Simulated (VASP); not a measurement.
BN: single point with r2SCAN

BN:

```xyz
4
Lattice="2.5510 0.0000 0.0000 -1.2755 2.2092 0.0000 0.0000 0.0000 6.7897" Properties=species:S:1:pos:R:3 pbc="T T T"
B     0.0000    1.4728    1.6974
B     1.2755    0.7364    5.0922
N     0.0000    1.4728    5.0922
N     1.2755    0.7364    1.6974
```

This cell differs from its parent crystal: in-plane strain +0.02.

```
Program                : VASP 6.6.1
Task                   : single point
Functional             : r2SCAN
Potentials or basis    : VASP PAW PBE potentials, release 64 (B, N)
Cutoff                 : 660 eV
k mesh                 : 10 × 10 × 4
Occupations            : gaussian, width 0.01 eV
Spin                   : no spin polarisation
Dipole correction      : no
Further INCAR settings : ALGO = Normal; EDIFF = 1e-06; NBANDS = 16
```

The pressure is -12.7 GPa. The band gap on the k mesh is 4.76 eV (least direct gap 5.22 eV).

Stress tensor (GPa, compression positive):
```
-19.10   0.00   0.00
  0.00 -19.10   0.00
  0.00   0.00   0.10
```

Levels at points of the mesh, in eV from the valence-band top:
```
           k point  band 6  band 7  band 8  band 9  band 10  band 11
(0.00, 0.00, 0.00)   -1.45   -1.41   -1.41    5.44    10.57    11.80
(0.50, 0.00, 0.00)   -4.17   -1.38   -0.46    4.76     6.07     9.63
(0.00, 0.00, 0.50)   -1.43   -1.43   -1.43    7.74     7.74    11.86
(0.50, 0.00, 0.50)   -4.20   -0.90   -0.90    5.20     5.20     9.99
```

Wall time 2.5 min on 1 thread of Intel Xeon 8481C, on a shared host, peak memory 0.2 GiB.

Caveat: the cell differs from its parent crystal (in-plane strain +0.02); the stress differs along the axes, from -19 to 0 GPa; the PAW data sets were made with another functional, which shifts forces and pressure a little. A k mesh can miss the band edges.
